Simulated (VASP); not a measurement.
Write the native input for VASP 6.6.1 that does the following.

* Task: single point
* Functional: PBE
* Potentials or basis: VASP PAW PBE potentials, release 64 (O, H, Li_sv)
* Cutoff: 650 eV
* k mesh: 1 × 1 × 1
* Occupations: fermi-dirac, width 0.02 eV
* Spin: no spin polarisation
* Dipole correction: no
* Further INCAR settings: ALGO = Normal; EDIFF = 1e-06; NBANDS = 56

The structure of LiH17O9 lies in POSCAR:

```
LiH17O9
1.0
    6.7853200000      0.0000000000      0.0000000000
    0.0000000000      6.7853200000      0.0000000000
    0.0000000000      0.0000000000      6.7853200000
O H Li
9 17 1
Direct
    0.9490046158      0.5559649361      0.6515978613
    0.5086127110      0.5082884816      0.3232566777
    0.1954513568      0.9485624849      0.5048103848
    0.4330967441      0.8165863953      0.8232773104
    0.5869730536      0.2450437120      0.6241562668
    0.1008058574      0.1527562444      0.8574540331
    0.7537890623      0.8192686565      0.4308124009
    0.1394923158      0.5576155583      0.0384211798
    0.9676330667      0.3016512117      0.2314850294
    0.8552433784      0.6324830664      0.5672245377
    0.9508320905      0.6279143799      0.7881868504
    0.5392229106      0.3887362718      0.3939976302
    0.4411140521      0.4921064887      0.2013316984
    0.0840785696      0.9245400364      0.5934576409
    0.2113238580      0.8296145208      0.4101059346
    0.3286506753      0.7915175703      0.9246874134
    0.3499908626      0.8557297224      0.7108728844
    0.6771382927      0.3216060554      0.7000554137
    0.6112313052      0.1081010181      0.6503893700
    0.2275353263      0.0898999605      0.8527969204
    0.0634605295      0.2029675830      0.9896954012
    0.6383191950      0.7363101519      0.3788030631
    0.7953346342      0.8749182058      0.3071483733
    0.1279674356      0.5066525971     -0.0956476629
    0.0889420101      0.4475691640      0.1271126491
    0.8453985958      0.3678824285      0.2184421663
    0.0959571546      0.2777171895      0.4828070010
```

These files were run (other wordings do the same):

INCAR

```
SYSTEM = LiH17O9
PREC = Accurate ; ENCUT = 650
EDIFF = 1E-6 ; ISMEAR = -1
SIGMA = 0.02 ; LREAL = .FALSE.
LASPH = .TRUE. ; NELM = 120
ALGO = Normal ; ISIF = 2
LWAVE = .FALSE. ; LCHARG = .FALSE.
GGA = PE ; NBANDS = 56
GGA_COMPAT = .FALSE.
```

KPOINTS

```
regular mesh
0
G
  1 1 1
  0 0 0
```

Potentials or basis: VASP PAW PBE potentials, release 64 (O, H, Li_sv).

Run with:

```sh
$ cat potpaw_PBE.64/O/POTCAR potpaw_PBE.64/H/POTCAR potpaw_PBE.64/Li_sv/POTCAR > POTCAR
$ mpirun -np 1 vasp_gam > vasp.out
```

Results of the run:

```yaml
Pressure: -0.9 GPa
Largest_force: 2.579 eV/Å
```

Caveat: the k points lie up to 0.93 Å⁻¹ apart, too coarse for converged energies, forces and pressures.

It took 42 s on 1 thread of Intel Xeon 8481C, on a shared host, peak memory 0.41 GiB.
